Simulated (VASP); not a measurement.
Here is a VASP 6.6.1 calculation.

The input INCAR:

```
SYSTEM = WSe2
PREC = Accurate ; ENCUT = 400
EDIFF = 1E-6 ; ISMEAR = 0
SIGMA = 0.02 ; LREAL = .FALSE.
LASPH = .TRUE. ; NELM = 120
ALGO = Normal ; ISIF = 2
LWAVE = .FALSE. ; LCHARG = .TRUE.
LDIPOL = .TRUE. ; IDIPOL = 3
DIPOL = 0.5 0.5 0.500 ; GGA = PE
IVDW = 12 ; LELF = .TRUE.
LVHAR = .TRUE. ; LVACPOTAV = .TRUE.
NBANDS = 20 ; GGA_COMPAT = .FALSE.
NELMDL = -8
```

The input KPOINTS:

```
Automatic mesh
0
G
  9 9 1
  0 0 0
```

The input POSCAR:

```
WSe2
1.0
    3.3300000000      0.0000000000      0.0000000000
   -1.6650000000      2.8838645946      0.0000000000
    0.0000000000      0.0000000000     32.0000000000
W Se
1 2
Direct
    0.0000000000      0.0000000000      0.5000000000
    0.3333333333      0.6666666667      0.5517187500
    0.3333333333      0.6666666667      0.4482812500
```

Potentials or basis: VASP PAW PBE potentials, release 64 (W_sv, Se).

Launch:

```console
$ cat potpaw_PBE.64/W_sv/POTCAR potpaw_PBE.64/Se/POTCAR > POTCAR
$ mpirun -np 1 vasp_std > vasp.out
```

Question: Estimate the largest force.

Answer: 0.280 eV/Å.

Question: What does it give for the dispersion energy per atom?

Answer: -0.330 eV.

Question: What does it give for the band gap on the k mesh?

Answer: 1.47 eV.

Forces in eV/Å, atoms in the order of the input:
```
W    0.000  0.000  0.000
Se   0.000  0.000  0.280
Se   0.000  0.000 -0.280
```

Caveat: spin-orbit coupling is left out, which moves the levels of the heavy elements.

Run time: the PBE+D3(BJ) single point behind this (3 atoms in its input) took 95 s on one MPI rank of Intel Xeon (Emerald Rapids). The host was shared, so the time is rough.
